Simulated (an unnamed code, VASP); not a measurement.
## One calculation of MgCd3Te2, two programs

```xyz
6
Lattice="6.5060 0.0000 0.0000 -3.2530 5.6343 0.0000 0.0000 0.0000 3.8825" Properties=species:S:1:pos:R:3 pbc="T T T"
Mg    0.0000    0.0000    0.0000
Cd    3.2530    0.0000    1.9412
Cd    1.6265    2.8172    1.9412
Cd   -1.6265    2.8172    1.9412
Te    0.0000    3.7562    0.0000
Te    3.2530    1.8781    0.0000
```

Change from the starting cell: species swapped into the GdCo3B2 type (P6/mmm, No. 191).

Alike in both runs: task relaxation of cell and atoms; functional PBE; k mesh 3 × 3 × 4; occupations gaussian, width 0.1 eV; no spin polarisation.

|  | VASP | unnamed code |
| --- | --- | --- |
| version | VASP 6.6.1 | unnamed code |
| potentials or method | VASP PAW PBE potentials, release 64 (Mg, Cd, Te), cutoff 600 eV | scalar-relativistic, plane waves, PAW |
| valence electrons in the cell | 50 | 102 |

```csv
,VASP,unnamed code,unnamed code less VASP
"gap on the k mesh at the Fermi level, each at its own relaxed structure (eV)",none,none,-
relaxed volume (Å³/atom),33.58,33.22,-0.370
relaxed cell length with the largest relative difference (Å),7.261,7.211,-0.0501
```

A gap of «none» marks a metal or a gap that the smearing closes. VASP's potentials hold 50 valence electrons a cell and the unnamed code's 102, so a difference there can come from the potentials and not from the codes.

The k mesh is coarse, so the values compare programs but aren't converged. Neither program's run includes spin-orbit coupling. Noted on VASP's run: the volume moved by over 15 %.

Run times:

|  | VASP | unnamed code |
| --- | --- | --- |
| wall time | not given | 133 s |
| run on | 1 core | 1 thread |
| processor | AMD EPYC 7R13 (Zen 3) | Intel Xeon at 2.5 GHz (Skylake/Cascade Lake) |
| launch command | `mpirun -np 1 vasp_std > vasp.out` | `dft run input.yaml --threads 1 --pin off --max-ram 2560MiB --backend cpu --events-out ev --progress --plain --runs-dir out` |

Each time is that of a single run on a shared host, so it is rough. The unnamed code's time covers its whole relaxation, of 8 steps. The unnamed code was a development build.
